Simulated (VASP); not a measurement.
Input of a VASP 6.6.1 run:

Contents of INCAR:

```
SYSTEM = Ge
PREC = Accurate ; ENCUT = 500
EDIFF = 1E-6 ; ISMEAR = 1
SIGMA = 0.1 ; LREAL = .FALSE.
LASPH = .TRUE. ; NELM = 120
ALGO = Normal ; ISIF = 2
LWAVE = .FALSE. ; LCHARG = .FALSE.
GGA = CA ; NBANDS = 28
GGA_COMPAT = .FALSE.
```

File KPOINTS:

```
regular mesh
0
G
  6 6 6
  0 0 0
```

POSCAR

```
Ge
1.0
    4.2223630000      0.0000000000      0.0000000000
    0.0000000000      4.2223630000      0.0000000000
    0.0000000000      0.0000000000      4.2223630000
Ge
3
Direct
    0.0000000000      0.5000000000      0.5000000000
    0.5000000000      0.0000000000      0.5000000000
    0.5000000000      0.5000000000      0.0000000000
```

Potentials or basis: VASP PAW LDA potentials, release 64 (Ge_d).

The run is started by

```bash
$ cat potpaw_LDA.64/Ge_d/POTCAR > POTCAR
$ mpirun -np 1 vasp_std > vasp.out
```

(1) What does it give for the band gap on the k mesh?

(2) Estimate the pressure.

Results:

(1) zero (bands 21 and 22 overlap by 3.77 eV).

(2) -10.0 GPa.

Caveat: the cell stands under tension.

Cost: the LDA single point behind this (3 atoms in its input) took 19 s of wall time on one MPI rank of Intel Xeon (Emerald Rapids). The host was shared with other jobs.
